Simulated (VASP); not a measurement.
# Ta2F (Fd-3m) in VASP: notebook

The runs below take Ta2F through single point, with PBE.

Program: VASP 6.6.1. These are calculated values, not measurements. Logs are shortened: lines on timing, memory, paths and dates and some standing lists are left out, and cuts for length are marked.

## (1) The cell of the first run

The structure is cubic, space group Fd-3m (No. 227). The conventional cell has a = 7.762 Å, b = 7.762 Å, c = 7.762 Å, α = 90.00°, β = 90.00°, γ = 90.00°. Ta (site symmetry -3m) has 6 Ta at 2.74 Å and 6 F at 3.22 Å within 3.6 Å. Within 4.2 Å of F (site symmetry -43m) lie 12 Ta at 3.22 Å and 4 F at 3.36 Å.

The cell was generated, and may not be a known phase.

## (2) Single point, PBE

File INCAR:

```
SYSTEM = Ta2F
ALGO = Normal
EDIFF = 1E-6
ENCUT = 600
GGA = PE
GGA_COMPAT = .False.
ISIF = 2
ISMEAR = 0
LASPH = .True.
LCHARG = .False.
LREAL = .False.
LWAVE = .False.
NBANDS = 38
NELM = 120
PREC = Accurate
SIGMA = 0.2
```

File KPOINTS:

```
k-points
0
Gamma
  4 4 4
  0 0 0
```

File POSCAR:

```
Ta2F
1.0
    0.0000000000      3.8812150814      3.8812150814
    3.8812150814      0.0000000000      3.8812150814
    3.8812150814      3.8812150814      0.0000000000
Ta F
4 2
Direct
    0.6250000000      0.6250000000      0.6250000000
    0.1250000000      0.6250000000      0.6250000000
    0.6250000000      0.6250000000      0.1250000000
    0.6250000000      0.1250000000      0.6250000000
    0.0000000000      0.0000000000      0.0000000000
    0.2500000000      0.2500000000      0.2500000000
```

Potentials or basis: VASP PAW PBE potentials, release 64 (Ta_pv, F).

Command:

```
$ cat potpaw_PBE.64/Ta_pv/POTCAR potpaw_PBE.64/F/POTCAR > POTCAR
$ mpirun -np 1 vasp_std > vasp.out
```

OUTCAR:

```text
SYSTEM = Ta2F
   EDIFF = 1E-6
   ENCUT = 600
   GGA = PE
   ISIF = 2
   ISMEAR = 0
   LASPH = .True.
   LREAL = .False.
   NELM = 120
   PREC = Accurate

 ion  position               nearest neighbor table
   1  0.625  0.625  0.625-   2 2.74   3 2.74   4 2.74   3 2.74   4 2.74   2 2.74
   2  0.125  0.625  0.625-   1 2.74   3 2.74   4 2.74   1 2.74   3 2.74   4 2.74
   3  0.625  0.625  0.125-   1 2.74   1 2.74   2 2.74   4 2.74   4 2.74   2 2.74
   4  0.625  0.125  0.625-   1 2.74   3 2.74   1 2.74   2 2.74   3 2.74   2 2.74
   5  0.000  0.000  0.000-
   6  0.250  0.250  0.250-

  LATTYP: Found a face centered cubic cell.
 ALAT       =     7.7624301628

  Lattice vectors:

 A1 = (   0.0000000000,   3.8812150814,   3.8812150814)
 A2 = (   3.8812150814,   0.0000000000,   3.8812150814)
 A3 = (   3.8812150814,   3.8812150814,   0.0000000000)

Analysis of symmetry for initial positions (statically):
=====================================================================
 Subroutine PRICEL returns:
 Original cell was already a primitive cell.

 Routine SETGRP: Setting up the symmetry group for a
 face centered cubic supercell.

 Subroutine GETGRP returns: Found 48 space group operations
 (whereof 24 operations were pure point group operations)
 out of a pool of 48 trial point group operations.

The static configuration has the point symmetry T_d .
 The point group associated with its full space group is O_h .

Analysis of symmetry for dynamics (positions and initial velocities):
=====================================================================
 Subroutine PRICEL returns:
 Original cell was already a primitive cell.

 Routine SETGRP: Setting up the symmetry group for a
 face centered cubic supercell.

 Subroutine GETGRP returns: Found 48 space group operations
 (whereof 24 operations were pure point group operations)
 out of a pool of 48 trial point group operations.

The dynamic configuration has the point symmetry T_d .
 The point group associated with its full space group is O_h .

 Subroutine INISYM returns: Found 48 space group operations
 (whereof 24 operations are pure point group operations),
 and found     1 'primitive' translations

----------------------------------------------------------------------------------------

                                     Primitive cell

  volume of cell :     116.9319

  direct lattice vectors                    reciprocal lattice vectors
     0.000000000  3.881215081  3.881215081    -0.128825636  0.128825636  0.128825636
     3.881215081  0.000000000  3.881215081     0.128825636 -0.128825636  0.128825636
     3.881215081  3.881215081  0.000000000     0.128825636  0.128825636 -0.128825636

  length of vectors
     5.488867007  5.488867007  5.488867007     0.223132546  0.223132546  0.223132546

  position of ions in fractional coordinates (direct lattice)
     0.625000000  0.625000000  0.625000000
     0.125000000  0.625000000  0.625000000
     0.625000000  0.625000000  0.125000000
     0.625000000  0.125000000  0.625000000
     0.000000000  0.000000000  0.000000000
     0.250000000  0.250000000  0.250000000

  ion indices of the primitive-cell ions
   primitive index   ion index
                 1           1
                 2           2
                 3           3
                 4           4
                 5           5
                 6           6

----------------------------------------------------------------------------------------

 KPOINTS: k-points

Automatic generation of k-mesh.
 Grid dimensions read from file:
 generate k-points for:    4    4    4

 Generating k-lattice:

  Cartesian coordinates                     Fractional coordinates (reciprocal lattice)
    -0.032206409  0.032206409  0.032206409     0.250000000  0.000000000  0.000000000
     0.032206409 -0.032206409  0.032206409     0.000000000  0.250000000  0.000000000
     0.032206409  0.032206409 -0.032206409     0.000000000  0.000000000  0.250000000

  Length of vectors
     0.055783137  0.055783137  0.055783137

  Shift w.r.t. Gamma in fractional coordinates (k-lattice)
     0.000000000  0.000000000  0.000000000

 Subroutine IBZKPT returns following result:
 ===========================================

 Found      8 irreducible k-points:

 Following reciprocal coordinates:
            Coordinates               Weight
  0.000000  0.000000  0.000000      1.000000
  0.250000  0.000000  0.000000      8.000000
  0.500000  0.000000  0.000000      4.000000
  0.250000  0.250000  0.000000      6.000000
  0.500000  0.250000  0.000000     24.000000
 -0.250000  0.250000  0.000000     12.000000
  0.500000  0.500000  0.000000      3.000000
 -0.250000  0.500000  0.250000      6.000000
   k-points           NKPTS =      8   k-points in BZ     NKDIM =      8   number of bands    NBANDS=     38
   number of dos      NEDOS =    301   number of ions     NIONS =      6
   total plane-waves  NPLWV = 110592
   dimension x,y,z NGX =    48 NGY =   48 NGZ =   48
   dimension x,y,z NGXF=    96 NGYF=   96 NGZF=   96
   ions per type =               4   2
   NGX,Y,Z   is equivalent  to a cutoff of  14.54, 14.54, 14.54 a.u.
   NGXF,Y,Z  is equivalent  to a cutoff of  29.08, 29.08, 29.08 a.u.
 SYSTEM =  Ta2F
   PREC   = accura    normal or accurate (medium, high low for compatibility)
   ISTART =      0    job   : 0-new  1-cont  2-samecut
   ICHARG =      2    charge: 1-file 2-atom 10-const
   ISPIN  =      1    spin polarized calculation?
   LNONCOLLINEAR =      F non collinear calculations
   LSORBIT =      F    spin-orbit coupling
   LASPH  =      T    aspherical Exc in radial PAW
   ENCUT  =  600.0 eV  44.10 Ry    6.64 a.u.  10.96 10.96 10.96*2*pi/ulx,y,z
   NELM   =    120;   NELMIN=  2; NELMDL= -5     # of ELM steps
   EDIFF  = 0.1E-05   stopping-criterion for ELM
   LREAL  =      F    real-space projection
   EDIFFG = 0.1E-04   stopping-criterion for IOM
   NSW    =      0    number of steps for IOM
   IBRION =     -1    ionic relax: 0-MD 1-quasi-New 2-CG
   NFREE  =      0    steps in history (QN), initial steepest desc. (CG)
   ISIF   =      2    stress and relaxation
   ISYM   =      2    0-nonsym 1-usesym 2-fastsym
   POTIM  = 0.5000    time-step for ionic-motion
   TEBEG  =    0.0;   TEEND  =   0.0 temperature during run
   PSTRESS=    0.0 pullay stress
   NELECT =      58.0000    total number of electrons
   NUPDOWN=      -1.0000    fix difference up-down
   EMIN   =  10.00;   EMAX   =-10.00  energy-range for DOS
   EFERMI =   0.00;   METHOD = LEGACY
   ISMEAR =     0;   SIGMA  =   0.20  broadening in eV -4-tet -1-fermi 0-gaus
   EFERMI_NEDOS =   21; number of points for ismear=-14 and -15
   IALGO  =     38    algorithm
   IMIX   =      4    mixing-type and parameters
     AMIX     =   0.40;   BMIX     =  1.00
     AMIX_MAG =   1.60;   BMIX_MAG =  1.00
  volume/ion in A,a.u.               =      19.49       131.52
  Fermi-wavevector in a.u.,A,eV,Ry     =   1.295905  2.448905 22.849208  1.679369
  Thomas-Fermi vector in A             =   2.427395
   LORBIT       =      0    0 simple, 1 ext, 2 COOP (PROOUT), +10 PAW based schemes
   GGA     = PE    functional components
   LHFCALC =     F    Hartree Fock is set to
   AEXX    =    0.0000 exact exchange contribution
   IVDW    =     0    specifies the selected vdW correction
   LEPSILON=     F    determine dielectric tensor
   LRPA    =     F    only Hartree local field effects (RPA)
 non-spin polarized calculation
 Gauss-broadening in eV      SIGMA  =   0.20
  energy-cutoff  :      600.00
  volume of cell :      116.93
 maximum number of plane-waves:      3928
 NGX is ok and might be reduce to    48
   NGX = 21   NGY = 21   NGZ = 21

 number of electron      58.0000012 magnetization

 Free energy of the ion-electron system (eV)
  ---------------------------------------------------
  ext. energy  EPLUGINS =         0.00000000
  ---------------------------------------------------
  free energy    TOTEN  =       -45.91304500 eV

  energy without entropy =      -45.80251853  energy(sigma->0) =      -45.85778177

 E-fermi :   2.8845     XC(G=0): -10.6426

 val. band max:        2.8404761272   @ k =  -0.2500   0.5000   0.2500
 cond. band min:       3.0323844290   @ k =   0.5000   0.0000   0.0000
 fundamental gap:      0.1919083017
 Fermi energy:         2.8844954090

 k-point     1 :       0.0000    0.0000    0.0000
  band No.  band energies     occupation
      1     -32.4549      2.00000
      2     -31.8908      2.00000
      3     -31.8908      2.00000
      4     -31.8908      2.00000
      5     -31.7131      2.00000
      6     -31.7131      2.00000
[... 30 lines left out ...]
     37       6.6328      0.00000
     38       6.7897      0.00000

 k-point     2 :       0.2500    0.0000    0.0000
  band No.  band energies     occupation
      1     -32.3153      2.00000
      2     -31.8354      2.00000
      3     -31.8354      2.00000
      4     -31.8304      2.00000
      5     -31.6629      2.00000
      6     -31.6629      2.00000
[... 30 lines left out ...]
     37       6.2537      0.00000
     38       6.5416      0.00000

 k-point     3 :       0.5000    0.0000    0.0000
  band No.  band energies     occupation
      1     -32.1822      2.00000
      2     -31.8025      2.00000
      3     -31.8025      2.00000
      4     -31.5876      2.00000
      5     -31.4787      2.00000
      6     -31.4787      2.00000
[... 30 lines left out ...]
     37       6.1695      0.00000
     38       6.4783      0.00000

 k-point     4 :       0.2500    0.2500    0.0000
  band No.  band energies     occupation
      1     -32.2495      2.00000
      2     -31.8875      2.00000
      3     -31.7691      2.00000
      4     -31.7691      2.00000
      5     -31.7023      2.00000
      6     -31.6265      2.00000
[... 30 lines left out ...]
     37       5.7060      0.00000
     38       5.7060      0.00000

 k-point     5 :       0.5000    0.2500    0.0000
  band No.  band energies     occupation
      1     -32.0570      2.00000
      2     -31.8078      2.00000
      3     -31.7253      2.00000
      4     -31.7017      2.00000
      5     -31.5152      2.00000
      6     -31.4758      2.00000
[... 30 lines left out ...]
     37       5.5378      0.00000
     38       5.6579      0.00000

 k-point     6 :      -0.2500    0.2500    0.0000
  band No.  band energies     occupation
      1     -32.1341      2.00000
      2     -31.7971      2.00000
      3     -31.7569      2.00000
      4     -31.7291      2.00000
      5     -31.6619      2.00000
      6     -31.4655      2.00000
[... 30 lines left out ...]
     37       5.8342      0.00000
     38       5.8990      0.00000

 k-point     7 :       0.5000    0.5000    0.0000
  band No.  band energies     occupation
      1     -31.9249      2.00000
      2     -31.9249      2.00000
      3     -31.5440      2.00000
      4     -31.5440      2.00000
      5     -31.4755      2.00000
      6     -31.4755      2.00000
[... 30 lines left out ...]
     37       4.4688      0.00000
     38       4.4688      0.00000

 k-point     8 :      -0.2500    0.5000    0.2500
  band No.  band energies     occupation
      1     -31.8517      2.00000
      2     -31.8517      2.00000
      3     -31.7184      2.00000
      4     -31.7184      2.00000
      5     -31.4647      2.00000
      6     -31.4647      2.00000
[... 30 lines left out ...]
     37       5.4880      0.00000
     38       5.4881      0.00000

------------------------ aborting loop because EDIFF is reached ----------------------------------------

  FORCE on cell =-STRESS in cart. coord.  units (eV):
  Direction    XX          YY          ZZ          XY          YZ          ZX
  --------------------------------------------------------------------------------------
  -------------------------------------------------------------------------------------
  Total       -0.0055176     -0.0055176     -0.0055176      0.0000000      0.0000000      0.0000000
  in kB       -0.0756014     -0.0756014     -0.0756014      0.0000000      0.0000000      0.0000000
  external PRESSURE =      -0.0756014 kB  Pullay stress =       0.0000000 kB

 VOLUME and BASIS-vectors are now :
 -----------------------------------------------------------------------------
  energy-cutoff  :      600.00
  volume of cell :      116.93
      direct lattice vectors                 reciprocal lattice vectors
     0.000000000  3.881215081  3.881215081    -0.128825636  0.128825636  0.128825636
     3.881215081  0.000000000  3.881215081     0.128825636 -0.128825636  0.128825636
     3.881215081  3.881215081  0.000000000     0.128825636  0.128825636 -0.128825636

 POSITION                                       TOTAL-FORCE (eV/Angst)
 -----------------------------------------------------------------------------------
      4.85152      4.85152      4.85152         0.000000      0.000000      0.000000
      4.85152      2.91091      2.91091         0.000000      0.000000     -0.000000
      2.91091      2.91091      4.85152         0.000000      0.000000      0.000000
      2.91091      4.85152      2.91091         0.000000      0.000000      0.000000
      0.00000      0.00000      0.00000        -0.000000     -0.000000     -0.000000
      1.94061      1.94061      1.94061         0.000000      0.000000      0.000000
 -----------------------------------------------------------------------------------
    total drift:                                0.000000     -0.000000     -0.000000

  FREE ENERGIE OF THE ION-ELECTRON SYSTEM (eV)
  ---------------------------------------------------
  free  energy   TOTEN  =       -45.9130450008 eV

  energy  without entropy=      -45.8025185344  energy(sigma->0) =      -45.85778177
```

Wall time 60 s (1 thread of Intel Xeon (Emerald Rapids), shared host); peak memory 0.32 GiB.

What came out:

* Free energy: -45.9130 eV
* Pressure: 0.0 GPa
* Band gap on the k mesh: zero (bands 29 and 30 overlap by 0.66 eV)

Caveat: spin-orbit coupling is left out, which moves the levels of the heavy elements.

## (3) Single point, PBE

File INCAR:

```
SYSTEM = Ta2F
PREC = Accurate
ENCUT = 600
EDIFF = 1E-6
ISMEAR = 0
SIGMA = 0.2
LREAL = .False.
LASPH = .True.
NELM = 120
ALGO = Normal
ISIF = 2
LWAVE = .False.
LCHARG = .False.
GGA = PE
NBANDS = 38
GGA_COMPAT = .False.
```

File KPOINTS:

```
regular mesh
0
Gamma
  4 4 4
  0 0 0
```

File POSCAR:

```
Ta2F
1.0
    0.0000000000      3.8815610940      3.8815610940
    3.8815610940      0.0000000000      3.8815610940
    3.8815610940      3.8815610940      0.0000000000
Ta F
4 2
Direct
    0.1250000000      0.1250000000      0.1250000000
    0.6250000000      0.1250000000      0.1250000000
    0.1250000000      0.1250000000      0.6250000000
    0.1250000000      0.6250000000      0.1250000000
    0.5000000000      0.5000000000      0.5000000000
    0.7500000000      0.7500000000      0.7500000000
```

Potentials or basis: VASP PAW PBE potentials, release 64 (Ta_pv, F).

Command:

```
$ cat potpaw_PBE.64/Ta_pv/POTCAR potpaw_PBE.64/F/POTCAR > POTCAR
$ mpirun -np 1 vasp_std > vasp.out
```

OUTCAR:

```text
SYSTEM = Ta2F
   PREC = Accurate
   ENCUT = 600
   EDIFF = 1E-6
   ISMEAR = 0
   LREAL = .False.
   LASPH = .True.
   NELM = 120
   ISIF = 2
   GGA = PE

 ion  position               nearest neighbor table
   1  0.125  0.125  0.125-   2 2.74   3 2.74   4 2.74   3 2.74   4 2.74   2 2.74
   2  0.625  0.125  0.125-   1 2.74   3 2.74   4 2.74   1 2.74   3 2.74   4 2.74
   3  0.125  0.125  0.625-   1 2.74   1 2.74   2 2.74   4 2.74   4 2.74   2 2.74
   4  0.125  0.625  0.125-   1 2.74   3 2.74   1 2.74   2 2.74   3 2.74   2 2.74
   5  0.500  0.500  0.500-
   6  0.750  0.750  0.750-

  LATTYP: Found a face centered cubic cell.
 ALAT       =     7.7631221880
[... 515 lines left out ...]
  -------------------------------------------------------------------------------------
  Total       -0.0243911     -0.0243911     -0.0243911     -0.0000000      0.0000000      0.0000000
  in kB       -0.3341120     -0.3341120     -0.3341120     -0.0000000      0.0000000      0.0000000
  external PRESSURE =      -0.3341120 kB  Pullay stress =       0.0000000 kB

 VOLUME and BASIS-vectors are now :
 -----------------------------------------------------------------------------
  energy-cutoff  :      600.00
  volume of cell :      116.96
      direct lattice vectors                 reciprocal lattice vectors
     0.000000000  3.881561094  3.881561094    -0.128814152  0.128814152  0.128814152
     3.881561094  0.000000000  3.881561094     0.128814152 -0.128814152  0.128814152
     3.881561094  3.881561094  0.000000000     0.128814152  0.128814152 -0.128814152

 POSITION                                       TOTAL-FORCE (eV/Angst)
 -----------------------------------------------------------------------------------
      0.97039      0.97039      0.97039         0.000000     -0.000000      0.000000
      0.97039      2.91117      2.91117         0.000000     -0.000000      0.000000
      2.91117      2.91117      0.97039         0.000000     -0.000000      0.000000
      2.91117      0.97039      2.91117         0.000000     -0.000000      0.000000
      3.88156      3.88156      3.88156         0.000000      0.000000      0.000000
      5.82234      5.82234      5.82234        -0.000000     -0.000000     -0.000000
 -----------------------------------------------------------------------------------
    total drift:                                0.000000      0.000000      0.000000

  FREE ENERGIE OF THE ION-ELECTRON SYSTEM (eV)
  ---------------------------------------------------
  free  energy   TOTEN  =       -45.9130395827 eV

  energy  without entropy=      -45.8024916944  energy(sigma->0) =      -45.85776564
```

OSZICAR:

```text
N       E                     dE             d eps       ncg     rms          rms(c)
DAV:   1     0.600828464510E+03    0.60083E+03   -0.34584E+04   608   0.169E+03
DAV:   2    -0.118914244451E+02   -0.61272E+03   -0.59352E+03   684   0.470E+02
DAV:   3    -0.489034706003E+02   -0.37012E+02   -0.35508E+02   770   0.103E+02
DAV:   4    -0.498462626278E+02   -0.94279E+00   -0.93263E+00   718   0.161E+01
DAV:   5    -0.498669805937E+02   -0.20718E-01   -0.20679E-01   806   0.202E+00    0.224E+01
DAV:   6    -0.467468761405E+02    0.31201E+01   -0.12401E+01   716   0.189E+01    0.125E+01
DAV:   7    -0.461808195918E+02    0.56606E+00   -0.36946E+00   778   0.112E+01    0.678E+00
DAV:   8    -0.459087610166E+02    0.27206E+00   -0.93686E-01   770   0.575E+00    0.107E+00
DAV:   9    -0.459129355141E+02   -0.41745E-02   -0.56080E-02   708   0.121E+00    0.484E-01
DAV:  10    -0.459134406298E+02   -0.50512E-03   -0.94809E-03   744   0.612E-01    0.178E-01
DAV:  11    -0.459133510553E+02    0.89575E-04   -0.49805E-03   784   0.388E-01    0.140E-01
DAV:  12    -0.459130341738E+02    0.31688E-03   -0.95423E-04   756   0.171E-01    0.142E-02
DAV:  13    -0.459130405335E+02   -0.63598E-05   -0.73610E-05   664   0.377E-02    0.846E-03
DAV:  14    -0.459130395827E+02    0.95086E-06   -0.38021E-06   622   0.112E-02
   1 F= -.45913040E+02 E0= -.45857766E+02  d E =-.110548E+00
```

It took 42 s on 1 thread of Intel Xeon 8481C, shared host; peak memory 0.32 GiB.

What came out:

```
Free energy            : -45.9130 eV
Pressure               : 0.0 GPa
Band gap on the k mesh : zero (bands 29 and 30 overlap by 0.66 eV)
```

Caveat: spin-orbit coupling is left out, which moves the levels of the heavy elements.

The gap in the log of VASP goes by the Fermi energy; the results here count the filled bands.